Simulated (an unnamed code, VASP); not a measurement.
**Two plane-wave programs on Si2Ge3**

```
Si Ge
1.0
     2.95712    0.00000    0.00000
    -1.47856    2.56094    0.00000
     0.00000    0.00000   23.30520
Si Ge
4 6
Direct
  0.33333 0.66667 0.65000
  0.66667 0.33333 0.35000
  0.66667 0.33333 0.55000
  0.66667 0.33333 0.95000
  0.33333 0.66667 0.05000
  0.33333 0.66667 0.25000
  0.33333 0.66667 0.45000
  0.33333 0.66667 0.85000
  0.66667 0.33333 0.15000
  0.66667 0.33333 0.75000
```

Alike in both runs: task relaxation of cell and atoms; functional PBE; k mesh 6 × 6 × 1; occupations gaussian, width 0.1 eV; no spin polarisation.

|  | VASP | unnamed code |
| --- | --- | --- |
| version | VASP 6.6.1 | unnamed code |
| potentials or method | VASP PAW PBE potentials, release 64 (Si, Ge_d) | scalar-relativistic, plane waves, PAW |
| plane-wave cutoff (eV) | 600 | 420 |
| valence electrons in the cell | 100 | 100 |

The unnamed code gave:

* gap on the k mesh at the Fermi level, each at its own relaxed structure (eV): none
* relaxed volume (Å³/atom): 17.84
* relaxed length of the cell vector where the two differ most in proportion (Å): 21.191

Q: Which values does VASP return?

A: gap on the k mesh at the Fermi level, each at its own relaxed structure (eV): none; relaxed volume (Å³/atom): 17.68; relaxed length of the cell vector where the two differ most in proportion (Å): 22.701.

A gap of «none» marks a metal or a gap that the smearing closes. One of these differences is far larger than is usual between the two programs; its cause wasn't traced.

The k mesh is coarse, so the values compare programs but aren't converged.

How long it took:

- unnamed code: 146 s of wall time on 1 thread of an Arm Neoverse V1, started by `dft run input.yaml --threads 1 --pin off --max-ram 2560MiB --backend cpu --events-out ev --progress --plain --runs-dir out`.

Each time is that of a single run on a host shared with other jobs, which can slow it. The unnamed code's time covers its whole relaxation, of 16 steps. The unnamed code was a development build.
